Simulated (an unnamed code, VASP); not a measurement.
Cd3HgO4 in VASP and in the unnamed code

```
Cd Hg O
1.0
     4.80896    0.00000    0.00000
     0.00000    4.80896    0.00000
     0.00000    0.00000    4.80896
Cd Hg O
3 1 4
Cartesian
  2.4045 0.0000 2.4045
  2.4045 2.4045 0.0000
  0.0000 2.4045 2.4045
  0.0000 0.0000 0.0000
  0.0000 2.4045 0.0000
  2.4045 2.4045 2.4045
  0.0000 0.0000 2.4045
  2.4045 0.0000 0.0000
```

Alike in both runs: task relaxation of cell and atoms; functional PBE; k mesh 8 × 8 × 8; occupations gaussian, width 0.1 eV; no spin polarisation.

```csv
,VASP,unnamed code
version,VASP 6.6.1,unnamed code
potentials or method,"VASP PAW PBE potentials, release 64 (Cd, Hg, O)","scalar-relativistic, plane waves, PAW"
plane-wave cutoff (eV),600,420
valence electrons in the cell,72,104
```

The unnamed code gave:

- gap on the k mesh at the Fermi level, each at its own relaxed structure (eV): none
- relaxed volume (Å³/atom): 13.90
- relaxed length of the cell vector where the two differ most in proportion (Å): 4.809

Task: Which values does VASP return?

Result: gap on the k mesh at the Fermi level, each at its own relaxed structure (eV): none; relaxed volume (Å³/atom): 14.01; relaxed length of the cell vector where the two differ most in proportion (Å): 4.822.

A gap of «none» marks a metal or a gap that the smearing closes. VASP's potentials hold 72 valence electrons a cell and the unnamed code's 104, so a difference there can come from the potentials and not from the codes.

Spin-orbit coupling is off throughout.

Run times:

- unnamed code: 4.5 s of wall time on 4 threads of an Intel Xeon 6975P-C (Granite Rapids), started by `dft run input.yaml --threads 4 --pin off --max-ram 8192MiB --backend cpu --events-out ev --progress --plain --runs-dir out`.

Each time is that of a single run on a host shared with other jobs, which can slow it. The unnamed code's time covers its whole relaxation, of 2 steps. The unnamed code was a development build. These times show the scale of the cost.
